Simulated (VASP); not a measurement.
Runs of VASP 6.6.1 on As. The structure is that of space group P6/mmm (No. 191), or close to it. The cells are those of the table. This isn't the form of As at room conditions, which is rhombohedral.

| task | cell | k mesh | cutoff (eV) | gap on the mesh (eV) | pressure (GPa) |
| --- | --- | --- | --- | --- | --- |
| single point | a = 4.851, b = 4.851, c = 2.828 Å, angles 90.0, 90.0, 120.0°, 3 atoms | 10 × 10 × 15 | 520 | none | 0.2 |
| relaxation of cell and atoms | relaxed from a = 4.694, b = 4.694, c = 2.877 Å, angles 90.0, 90.0, 120.0°, 3 atoms | 8 × 8 × 11 | 600 | none | 0.0 |
| single point | a = 4.718, b = 4.718, c = 2.750 Å, angles 90.0, 90.0, 120.0°, 3 atoms | 10 × 10 × 15 | 520 | none | (a) |
| single point | a = 4.977, b = 4.977, c = 2.901 Å, angles 90.0, 90.0, 120.0°, 3 atoms | 10 × 10 × 15 | 520 | none | -5.1 |
| single point | a = 4.649, b = 4.649, c = 2.710 Å, angles 90.0, 90.0, 120.0°, 3 atoms | 10 × 10 × 15 | 520 | none | 14.1 |

Alike in all rows: level PBE; potentials or basis VASP PAW PBE potentials, release 64 (As); no spin polarisation; smearing fermi-dirac 0.1 eV.

Q: Estimate the missing entries.

A: (a) 8.5.

Caveats: an odd number of electrons without spin polarisation forces a metal; a magnetic or distorted state may lie lower; the cell stands under pressure (at least some runs); the cell stands under tension (at least some runs).

A k mesh can miss the band edges, and the runs leave out spin-orbit coupling on As.

A gap of «none» marks levels without a gap at the run's occupations.

Wall times with 3 atoms in the input: PBE single point (4 runs), 17 to 27 s each; PBE cell relaxation, 49 s. They ran on one MPI rank of Intel Xeon 6975P-C (Granite Rapids). Launch command: `mpirun -np 1 vasp_std > vasp.out`. The times give a sense of scale, and aren't a controlled comparison. The hosts were shared with other jobs, which can slow a run.
